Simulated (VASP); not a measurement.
Input of a VASP 6.6.1 run:

File INCAR:

```
SYSTEM = Be3Te2Se
PREC = Accurate
ENCUT = 600
EDIFF = 1E-6
ISMEAR = 0
SIGMA = 0.15
LREAL = .FALSE.
LASPH = .TRUE.
NELM = 120
ALGO = Normal
ISIF = 2
LWAVE = .FALSE.
LCHARG = .TRUE.
GGA = PE
LELF = .TRUE.
LVHAR = .TRUE.
NBANDS = 36
GGA_COMPAT = .FALSE.
```

File KPOINTS:

```
Automatic mesh
0
G
  2 2 2
  0 0 0
```

The input POSCAR:

```
Be3Te2Se
1.0
    5.8223312171     -3.3574689324      0.0000000000
    5.8223312171      3.3574689324      0.0000000000
    0.0000000000      0.0000000000      6.3863260721
Be Te Se
6 4 2
Direct
    0.1656091103      0.5213368533      0.1132656572
    0.4786631467      0.8343908897      0.1132656572
    0.8520640070      0.1479359930      0.1392782858
    0.8343908897      0.4786631467      0.6132656572
    0.5213368533      0.1656091103      0.6132656572
    0.1479359930      0.8520640070      0.6392782858
    0.8327254886      0.4957906077     -0.0041111919
    0.5042093923      0.1672745114     -0.0041111919
    0.4957906077      0.8327254886      0.4958888081
    0.1672745114      0.5042093923      0.4958888081
    0.1601304533      0.8398695467     -0.0025872164
    0.8398695467      0.1601304533      0.4974127836
```

Potentials or basis: VASP PAW PBE potentials, release 64 (Be, Te, Se).

The run is started by

```console
$ cat potpaw_PBE.64/Be/POTCAR potpaw_PBE.64/Te/POTCAR potpaw_PBE.64/Se/POTCAR > POTCAR
$ mpirun -np 1 vasp_std > vasp.out
```

Question: What does it give for the band gap on the k mesh?

Answer: 2.49 eV (least direct gap 2.61 eV).

Question: Estimate the pressure.

Answer: 0.2 GPa.

Question: What does it give for the largest force?

Answer: 0.012 eV/Å.

Forces on the atoms (eV/Å):
```
Be  -0.004 -0.001  0.000
Be   0.004 -0.001  0.000
Be   0.000  0.012 -0.004
Be   0.004  0.001  0.000
Be  -0.004  0.001  0.000
Be   0.000 -0.012 -0.004
Te  -0.009 -0.004  0.002
Te   0.009 -0.004  0.002
Te  -0.009  0.004  0.002
Te   0.009  0.004  0.002
Se   0.000  0.000  0.001
Se   0.000  0.000  0.001
```

Caveat: the k points lie up to 0.54 Å⁻¹ apart; spin-orbit coupling is left out, which moves the levels of the heavy elements. A k mesh can miss the band edges.

Run time: the PBE single point behind this (12 atoms in its input) took 1.7 min (wall time) on one MPI rank of Intel Xeon 8481C. The host was shared with other jobs, which can slow a run.
